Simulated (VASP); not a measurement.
Input of a VASP 6.6.1 run:

The input INCAR:

```
ALGO = Normal ; EDIFF = 1E-6
ENCUT = 600 ; GGA = PE
GGA_COMPAT = F ; ISIF = 2
ISMEAR = 0 ; LASPH = T
LCHARG = F ; LREAL = F
LWAVE = F ; NBANDS = 21
NELM = 120 ; PREC = Accurate
SIGMA = 0.15
```

KPOINTS

```
k-points
0
Gamma
  4 4 2
```

The input POSCAR:

```
Be3Se2O
1.0
    3.0316451324      0.0000000000      0.0000000000
    0.0000000000      3.0316451324      0.0000000000
    0.0000000000      0.0000000000      9.8820040900
Be Se O
3 2 1
Direct
    0.5000000000      0.0000000000      0.4256359167
    0.0000000000      0.5000000000      0.5743640833
    0.0000000000      0.0000000000      0.0000000000
    0.5000000000      0.0000000000      0.6558892869
    0.0000000000      0.5000000000      0.3441107131
    0.5000000000      0.5000000000      0.0000000000
```

Potentials or basis: VASP PAW PBE potentials, release 64 (Be, Se, O).

Run with:

```sh
$ cat potpaw_PBE.64/Be/POTCAR potpaw_PBE.64/Se/POTCAR potpaw_PBE.64/O/POTCAR > POTCAR
$ mpirun -np 1 vasp_std > vasp.out
```

Q: Estimate the largest force.

A: 0.036 eV/Å.

Q: Estimate the band gap on the k mesh.

A: Zero (bands 12 and 13 overlap by 0.70 eV).

Q: What does it give for the pressure?

A: 0.3 GPa.

Stress tensor (GPa, compression positive):
```
0.25 0.00 0.00
0.00 0.25 0.00
0.00 0.00 0.51
```

Caveat: the k points lie up to 0.52 Å⁻¹ apart, too coarse for converged energies and pressures of a metal; semilocal functionals underestimate gaps, and a narrow one can read as zero.

The PBE single point behind this (6 atoms in its input) needed 25 s on one MPI rank of Intel Xeon (Emerald Rapids). The host was shared with other jobs.
